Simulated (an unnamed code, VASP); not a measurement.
**MnO: VASP beside the unnamed code**

```
Mn O
1.0
     0.54162    2.52317    2.52317
     2.52317    0.54162    2.52317
     2.52317    2.52317    0.54162
Mn O
1 1
Cartesian
  0.0000 0.0000 0.0000
  2.7940 2.7940 2.7940
```

Alike in both runs: task single point; functional PBEsol; k mesh 20 × 20 × 20; occupations gaussian, width 0.15 eV; collinear spin.

|  | VASP | unnamed code |
| --- | --- | --- |
| version | VASP 6.6.1 | unnamed code |
| potentials or method | VASP PAW PBE potentials, release 64 (Mn_pv, O) | scalar-relativistic, plane waves, PAW |
| plane-wave cutoff (eV) | 520 | 420 |
| valence electrons in the cell | 19 | 21 |

```csv
,VASP,unnamed code,unnamed code less VASP
gap on the k mesh at the Fermi level (eV),none,none,-
pressure (GPa),-16.5,-16.8,-0.24
"traceless stress, the component that is largest in VASP (GPa)",-20.73,-20.69,+0.040
net moment per atom (μB),2.13,2.13,-0.002
size of the moment on the site where the two differ most (μB),3.94,3.72,-0.220
```

VASP's potentials were made for PBE, not for PBEsol. Site moments also hang on the region over which each program counts them. A gap of «none» marks a metal or a gap that the smearing closes. With one functional, cell and mesh, what is left measures potentials, basis and numerics. VASP's potentials hold 19 valence electrons a cell and the unnamed code's 21, so a difference there can come from the potentials and not from the codes.

Time and hardware:

- unnamed code: 58 s of wall time on 1 thread of an Arm Neoverse V1, started by `dft run input.yaml --threads 1 --pin off --max-ram 2560MiB --backend cpu --events-out ev --progress --plain --runs-dir out`.

Each time is that of a single run on a host shared with other jobs, which can slow it. A time includes anything else that the run computed. The unnamed code was a development build.
